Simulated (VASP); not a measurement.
# TaN (Fm-3m) in VASP: further runs

TaN is run at these levels: LDA; tasks: single point, relaxation of cell and atoms.

Program: VASP 6.6.1. These are calculated values, not measurements. Logs are shortened: lines on timing, memory, paths and dates and some standing lists are left out, and cuts for length are marked.

**1. The cell of the first run**

Symmetry: Fm-3m, No. 225, cubic system. The conventional cell has a = 4.348 Å, b = 4.348 Å, c = 4.348 Å, α = 90.00°, β = 90.00°, γ = 90.00°. Within 2.9 Å of Ta (site symmetry m-3m) lie 6 N at 2.17 Å. Within 2.9 Å of N (site symmetry m-3m) lie 6 Ta at 2.17 Å.

**2. Single point, LDA**

File INCAR:

```
  ALGO = Normal
  EDIFF = 1E-6
  ENCUT = 600
  GGA_COMPAT = False
  ISIF = 2
  ISMEAR = 0
  LASPH = True
  LCHARG = False
  LREAL = False
  LWAVE = False
  NBANDS = 15
  NELM = 120
  PREC = Accurate
  SIGMA = 0.1
```

File KPOINTS:

```
k-points
0
Gamma
  16 16 16
```

File POSCAR:

```
TaN
1.0
    0.0000000000      2.1742491634      2.1742491634
    2.1742491634      0.0000000000      2.1742491634
    2.1742491634      2.1742491634      0.0000000000
Ta N
1 1
Direct
    0.5000000000      0.5000000000      0.5000000000
    0.0000000000      0.0000000000      0.0000000000
```

Potentials or basis: VASP PAW LDA potentials, release 64 (Ta_pv, N).

Run with:

```sh
> cat potpaw_LDA.64/Ta_pv/POTCAR potpaw_LDA.64/N/POTCAR > POTCAR
> mpirun -np 1 vasp_std > vasp.out
```

OUTCAR:

```text
EDIFF = 1E-6
   ENCUT = 600
   ISIF = 2
   ISMEAR = 0
   LASPH = True
   LREAL = False
   NELM = 120
   PREC = Accurate

 ion  position               nearest neighbor table
   1  0.500  0.500  0.500-   2 2.17   2 2.17   2 2.17   2 2.17   2 2.17   2 2.17
   2  0.000  0.000  0.000-   1 2.17   1 2.17   1 2.17   1 2.17   1 2.17   1 2.17

  LATTYP: Found a face centered cubic cell.
 ALAT       =     4.3484983268

  Lattice vectors:

 A1 = (   0.0000000000,   2.1742491634,   2.1742491634)
 A2 = (   2.1742491634,   0.0000000000,   2.1742491634)
 A3 = (   2.1742491634,   2.1742491634,   0.0000000000)

Analysis of symmetry for initial positions (statically):
=====================================================================
 Subroutine PRICEL returns:
 Original cell was already a primitive cell.

 Routine SETGRP: Setting up the symmetry group for a
 face centered cubic supercell.

 Subroutine GETGRP returns: Found 48 space group operations
 (whereof 48 operations were pure point group operations)
 out of a pool of 48 trial point group operations.

The static configuration has the point symmetry O_h .

Analysis of symmetry for dynamics (positions and initial velocities):
=====================================================================
 Subroutine PRICEL returns:
 Original cell was already a primitive cell.

 Routine SETGRP: Setting up the symmetry group for a
 face centered cubic supercell.

 Subroutine GETGRP returns: Found 48 space group operations
 (whereof 48 operations were pure point group operations)
 out of a pool of 48 trial point group operations.

The dynamic configuration has the point symmetry O_h .

 Subroutine INISYM returns: Found 48 space group operations
 (whereof 48 operations are pure point group operations),
 and found     1 'primitive' translations

----------------------------------------------------------------------------------------

                                     Primitive cell

  volume of cell :      20.5569

  direct lattice vectors                    reciprocal lattice vectors
     0.000000000  2.174249163  2.174249163    -0.229964444  0.229964444  0.229964444
     2.174249163  0.000000000  2.174249163     0.229964444 -0.229964444  0.229964444
     2.174249163  2.174249163  0.000000000     0.229964444  0.229964444 -0.229964444

  length of vectors
     3.074852655  3.074852655  3.074852655     0.398310101  0.398310101  0.398310101

  position of ions in fractional coordinates (direct lattice)
     0.500000000  0.500000000  0.500000000
     0.000000000  0.000000000  0.000000000

  ion indices of the primitive-cell ions
   primitive index   ion index
                 1           1
                 2           2

----------------------------------------------------------------------------------------

 KPOINTS: k-points

Automatic generation of k-mesh.
 Grid dimensions read from file:
 generate k-points for:   16   16   16

 Generating k-lattice:

  Cartesian coordinates                     Fractional coordinates (reciprocal lattice)
    -0.014372778  0.014372778  0.014372778     0.062500000  0.000000000  0.000000000
     0.014372778 -0.014372778  0.014372778     0.000000000  0.062500000  0.000000000
     0.014372778  0.014372778 -0.014372778     0.000000000  0.000000000  0.062500000

  Length of vectors
     0.024894381  0.024894381  0.024894381

  Shift w.r.t. Gamma in fractional coordinates (k-lattice)
     0.000000000  0.000000000  0.000000000

 Subroutine IBZKPT returns following result:
 ===========================================

 Found    145 irreducible k-points:

 Following reciprocal coordinates:
            Coordinates               Weight
  0.000000  0.000000  0.000000      1.000000
  0.062500  0.000000  0.000000      8.000000
  0.125000  0.000000  0.000000      8.000000
  0.187500  0.000000  0.000000      8.000000
  0.250000  0.000000  0.000000      8.000000
  0.312500  0.000000  0.000000      8.000000
[... 16 lines left out ...]
 -0.125000  0.062500  0.000000     24.000000
 -0.062500  0.062500  0.000000     12.000000
 [... further k-points ...]
   k-points           NKPTS =    145   k-points in BZ     NKDIM =    145   number of bands    NBANDS=     15
   number of dos      NEDOS =    301   number of ions     NIONS =      2
   total plane-waves  NPLWV =  21952
   dimension x,y,z NGX =    28 NGY =   28 NGZ =   28
   dimension x,y,z NGXF=    56 NGYF=   56 NGZF=   56
   ions per type =               1   1
   NGX,Y,Z   is equivalent  to a cutoff of  15.14, 15.14, 15.14 a.u.
   NGXF,Y,Z  is equivalent  to a cutoff of  30.28, 30.28, 30.28 a.u.
 SYSTEM =  unknown system
   PREC   = accura    normal or accurate (medium, high low for compatibility)
   ISTART =      0    job   : 0-new  1-cont  2-samecut
   ICHARG =      2    charge: 1-file 2-atom 10-const
   ISPIN  =      1    spin polarized calculation?
   LNONCOLLINEAR =      F non collinear calculations
   LSORBIT =      F    spin-orbit coupling
   LASPH  =      T    aspherical Exc in radial PAW
   ENCUT  =  600.0 eV  44.10 Ry    6.64 a.u.   6.14  6.14  6.14*2*pi/ulx,y,z
   NELM   =    120;   NELMIN=  2; NELMDL= -5     # of ELM steps
   EDIFF  = 0.1E-05   stopping-criterion for ELM
   LREAL  =      F    real-space projection
   EDIFFG = 0.1E-04   stopping-criterion for IOM
   NSW    =      0    number of steps for IOM
   IBRION =     -1    ionic relax: 0-MD 1-quasi-New 2-CG
   NFREE  =      0    steps in history (QN), initial steepest desc. (CG)
   ISIF   =      2    stress and relaxation
   ISYM   =      2    0-nonsym 1-usesym 2-fastsym
   POTIM  = 0.5000    time-step for ionic-motion
   TEBEG  =    0.0;   TEEND  =   0.0 temperature during run
   PSTRESS=    0.0 pullay stress
   NELECT =      16.0000    total number of electrons
   NUPDOWN=      -1.0000    fix difference up-down
   EMIN   =  10.00;   EMAX   =-10.00  energy-range for DOS
   EFERMI =   0.00;   METHOD = LEGACY
   ISMEAR =     0;   SIGMA  =   0.10  broadening in eV -4-tet -1-fermi 0-gaus
   EFERMI_NEDOS =   21; number of points for ismear=-14 and -15
   IALGO  =     38    algorithm
   IMIX   =      4    mixing-type and parameters
     AMIX     =   0.40;   BMIX     =  1.00
     AMIX_MAG =   1.60;   BMIX_MAG =  1.00
  volume/ion in A,a.u.               =      10.28        69.36
  Fermi-wavevector in a.u.,A,eV,Ry     =   1.505898  2.845734 30.854317  2.267728
  Thomas-Fermi vector in A             =   2.616686
   LORBIT       =      0    0 simple, 1 ext, 2 COOP (PROOUT), +10 PAW based schemes
   GGA     = CA    functional components
   LHFCALC =     F    Hartree Fock is set to
   AEXX    =    0.0000 exact exchange contribution
   IVDW    =     0    specifies the selected vdW correction
   LEPSILON=     F    determine dielectric tensor
   LRPA    =     F    only Hartree local field effects (RPA)
 non-spin polarized calculation
 Gauss-broadening in eV      SIGMA  =   0.10
  energy-cutoff  :      600.00
  volume of cell :       20.56
 maximum number of plane-waves:       701
 NGX is ok and might be reduce to    28

 number of electron      16.0000001 magnetization

 Free energy of the ion-electron system (eV)
  ---------------------------------------------------
  ext. energy  EPLUGINS =         0.00000000
  ---------------------------------------------------
  free energy    TOTEN  =       -24.14820006 eV

  energy without entropy =      -24.14268920  energy(sigma->0) =      -24.14544463

 E-fermi :   9.7825     XC(G=0): -13.8457

 val. band max:        9.7703110643   @ k =  -0.3125   0.3750   0.1875
 cond. band min:       9.7888074004   @ k =  -0.3125   0.3125   0.1250
 fundamental gap:      0.0184963360
 Fermi energy:         9.7825063615

 k-point     1 :       0.0000    0.0000    0.0000
  band No.  band energies     occupation
      1     -25.7038      2.00000
      2     -25.7038      2.00000
      3     -25.7038      2.00000
      4      -9.0948      2.00000
      5       5.9264      2.00000
      6       5.9264      2.00000
      7       5.9264      2.00000
      8       7.5631      2.00000
      9       7.5631      2.00000
     10       7.5631      2.00000
     11       9.7964      0.84476
     12       9.7964      0.84475
     13      11.8203      0.00000
     14      19.2887      0.00000
     15      21.2692      0.00000

 k-point     2 :       0.0625    0.0000    0.0000
  band No.  band energies     occupation
      1     -25.7449      2.00000
      2     -25.7074      2.00000
      3     -25.7074      2.00000
      4      -8.9909      2.00000
      5       5.4009      2.00000
      6       5.5581      2.00000
      7       5.5581      2.00000
      8       7.7301      2.00000
      9       7.7301      2.00000
     10       7.8153      2.00000
     11      10.2168      0.00000
     12      10.2168      0.00000
     13      12.0974      0.00000
     14      19.5965      0.00000
     15      21.2692      0.00000

 k-point     3 :       0.1250    0.0000    0.0000
  band No.  band energies     occupation
      1     -25.8603      2.00000
      2     -25.7177      2.00000
      3     -25.7177      2.00000
      4      -8.6909      2.00000
      5       4.3473      2.00000
      6       4.8091      2.00000
      7       4.8091      2.00000
      8       8.1134      2.00000
      9       8.1134      2.00000
     10       8.1882      2.00000
     11      11.2278      0.00000
     12      11.2278      0.00000
     13      12.8116      0.00000
     14      20.4517      0.00000
     15      21.2690      0.00000

 k-point     4 :       0.1875    0.0000    0.0000
  band No.  band energies     occupation
      1     -26.0284      2.00000
      2     -25.7330      2.00000
      3     -25.7330      2.00000
      4      -8.2279      2.00000
      5       3.1696      2.00000
      6       4.0208      2.00000
      7       4.0208      2.00000
      8       8.5596      2.00000
      9       8.6617      2.00000
     10       8.6617      2.00000
     11      12.5007      0.00000
     12      12.5007      0.00000
     13      13.7193      0.00000
     14      21.2676      0.00000
     15      21.6217      0.00000
[... 307 lines left out ...]
 k-point    22 :      -0.1875    0.0625    0.0000
  band No.  band energies     occupation
      1     -26.0980      2.00000
      2     -25.7776      2.00000
      3     -25.7258      2.00000
      4      -7.9857      2.00000
      5       2.5951      2.00000
      6       3.5123      2.00000
      7       4.0268      2.00000
      8       8.5760      2.00000
      9       8.6231      2.00000
     10       9.6148      1.98228
     11      12.0260      0.00000
     12      13.7181      0.00000
     13      14.3763      0.00000
     14      21.2673      0.00000
     15      22.1896      0.00000

 k-point    23 :      -0.1250    0.0625    0.0000
  band No.  band energies     occupation
      1     -25.9272      2.00000
      2     -25.7540      2.00000
      3     -25.7125      2.00000
      4      -8.4757      2.00000
      5       3.6757      2.00000
      6       4.2256      2.00000
      7       4.7356      2.00000
      8       8.0535      2.00000
      9       8.3123      2.00000
     10       8.9164      2.00000
     11      10.9342      0.00000
     12      12.3815      0.00000
     13      13.4346      0.00000
     14      21.0546      0.00000
     15      21.2689      0.00000

 k-point    24 :      -0.0625    0.0625    0.0000
  band No.  band energies     occupation
      1     -25.8018      2.00000
      2     -25.7294      2.00000
      3     -25.7060      2.00000
      4      -8.8236      2.00000
      5       4.6871      2.00000
      6       4.9748      2.00000
      7       5.3413      2.00000
      8       7.7447      2.00000
      9       7.9946      2.00000
     10       8.3085      2.00000
     11      10.2752      0.00000
     12      11.1573      0.00000
     13      12.5778      0.00000
     14      20.0861      0.00000
     15      21.2691      0.00000

 [... further k-points ...]
[... 5 lines left out ...]
  --------------------------------------------------------------------------------------
  -------------------------------------------------------------------------------------
  Total        0.2569927      0.2569927      0.2569927     -0.0000000      0.0000000      0.0000000
  in kB       20.0296542     20.0296542     20.0296542     -0.0000000      0.0000000      0.0000000
  external PRESSURE =      20.0296542 kB  Pullay stress =       0.0000000 kB

 VOLUME and BASIS-vectors are now :
 -----------------------------------------------------------------------------
  energy-cutoff  :      600.00
  volume of cell :       20.56
      direct lattice vectors                 reciprocal lattice vectors
     0.000000000  2.174249163  2.174249163    -0.229964444  0.229964444  0.229964444
     2.174249163  0.000000000  2.174249163     0.229964444 -0.229964444  0.229964444
     2.174249163  2.174249163  0.000000000     0.229964444  0.229964444 -0.229964444

 POSITION                                       TOTAL-FORCE (eV/Angst)
 -----------------------------------------------------------------------------------
      2.17425      2.17425      2.17425        -0.000000      0.000000     -0.000000
      0.00000      0.00000      0.00000         0.000000     -0.000000      0.000000
 -----------------------------------------------------------------------------------
    total drift:                                0.000000      0.000000      0.000000

  FREE ENERGIE OF THE ION-ELECTRON SYSTEM (eV)
  ---------------------------------------------------
  free  energy   TOTEN  =       -24.1482000616 eV

  energy  without entropy=      -24.1426892018  energy(sigma->0) =      -24.14544463
```

It took 42 s on 1 thread of Intel Xeon 8481C, shared host; peak memory 0.19 GiB.

Results:

```yaml
Free_energy: -24.1482 eV
Pressure: 2.0 GPa
Band_gap_on_the_k_mesh: zero (bands 8 and 9 overlap by 4.21 eV)
```

Levels at points of the mesh, in eV from the Fermi level:
```tsv
k point	band 5	band 6	band 7	band 8	band 9	band 10	band 11	band 12
(0.00, 0.00, 0.00)	-3.86	-3.86	-3.86	-2.22	-2.22	-2.22	0.01	0.01
(0.50, 0.00, 0.00)	-10.60	-7.81	-7.81	2.00	2.00	2.11	4.07	7.88
(0.50, 0.50, 0.00)	-6.59	-5.70	-4.63	-4.63	2.17	3.73	3.73	5.00
```

Caveat: spin-orbit coupling is left out, which moves the levels of the heavy elements.

**3. Relaxation of cell and atoms, LDA**

File INCAR:

```
ALGO = Normal
EDIFF = 1E-7
EDIFFG = -0.002
ENCUT = 600
GGA = CA
GGA_COMPAT = False
IBRION = 2
ISIF = 3
ISMEAR = 0
LASPH = True
LCHARG = False
LREAL = False
LWAVE = False
NELM = 120
NELMIN = 4
NSW = 100
PREC = Accurate
SIGMA = 0.1
```

KPOINTS is that of step 2.

File POSCAR:

```
TaN
1.0
    0.0000000000      2.1751010726      2.1751010726
    2.1751010726      0.0000000000      2.1751010726
    2.1751010726      2.1751010726      0.0000000000
Ta N
1 1
Direct
    0.5000000000      0.5000000000      0.5000000000
    0.0000000000      0.0000000000      0.0000000000
```

Potentials or basis: VASP PAW LDA potentials, release 64 (Ta_pv, N).

Run with:

```sh
> cat potpaw_LDA.64/Ta_pv/POTCAR potpaw_LDA.64/N/POTCAR > POTCAR
> mpirun -np 1 vasp_std > vasp.out
```

Run time: 78 s. Hardware: 1 thread of Intel Xeon 8481C, shared host; peak memory 0.19 GiB.

The run converged. Its results:

| Property | Result |
| --- | --- |
| Free energy | -24.1489 eV |
| Relaxed volume | 10.33 Å³/atom |
| Relaxed cell | a = 3.080 Å, b = 3.080 Å, c = 3.080 Å, α = 60.00°, β = 60.00°, γ = 60.00° |
| Space group after relaxing (to 0.1 Å) | Fm-3m (No. 225) |
| Energy gained by relaxing | 0.2 meV/atom |
| Ionic steps | 3 |
| Pressure after relaxing | 0.0 GPa |
| Band gap on the k mesh | zero (bands 8 and 9 overlap by 4.18 eV) |

Step by step:
```
step  energy change (eV)  largest force (eV/Å)  pressure (GPa)  volume (Å³)
   1              0.0000                0.0000            1.55        20.58
   2              0.0021                0.0000           -3.78        20.88
   3             -0.0004                0.0000            0.00        20.67
```

Final structure:
```cif
data_structure
_symmetry_space_group_name_H-M 'P 1'
_symmetry_Int_Tables_number 1
_cell_length_a 3.0803
_cell_length_b 3.0803
_cell_length_c 3.0803
_cell_angle_alpha 60.000
_cell_angle_beta 60.000
_cell_angle_gamma 60.000
_cell_volume 20.67
loop_
_atom_site_label
_atom_site_type_symbol
_atom_site_fract_x
_atom_site_fract_y
_atom_site_fract_z
_atom_site_occupancy
Ta1 Ta 0.50000 0.50000 0.50000 1
N1 N 0.00000 0.00000 0.00000 1
```

Levels at points of the mesh, in eV from the Fermi level:
```tsv
k point	band 4	band 5	band 6	band 7	band 8	band 9	band 10	band 11	band 12
(0.00, 0.00, 0.00)	-18.83	-3.84	-3.84	-3.84	-2.20	-2.20	-2.20	0.01	0.01
(0.50, 0.00, 0.00)	-15.54	-10.56	-7.77	-7.77	1.98	1.98	2.10	4.06	7.82
(0.50, 0.50, 0.00)	-17.56	-6.58	-5.66	-4.62	-4.62	2.15	3.70	3.70	4.94
```

Caveat: the highest band is partly filled, so the run has too few bands; spin-orbit coupling is left out, which moves the levels of the heavy elements.

(Continued in part 2 of 2.)
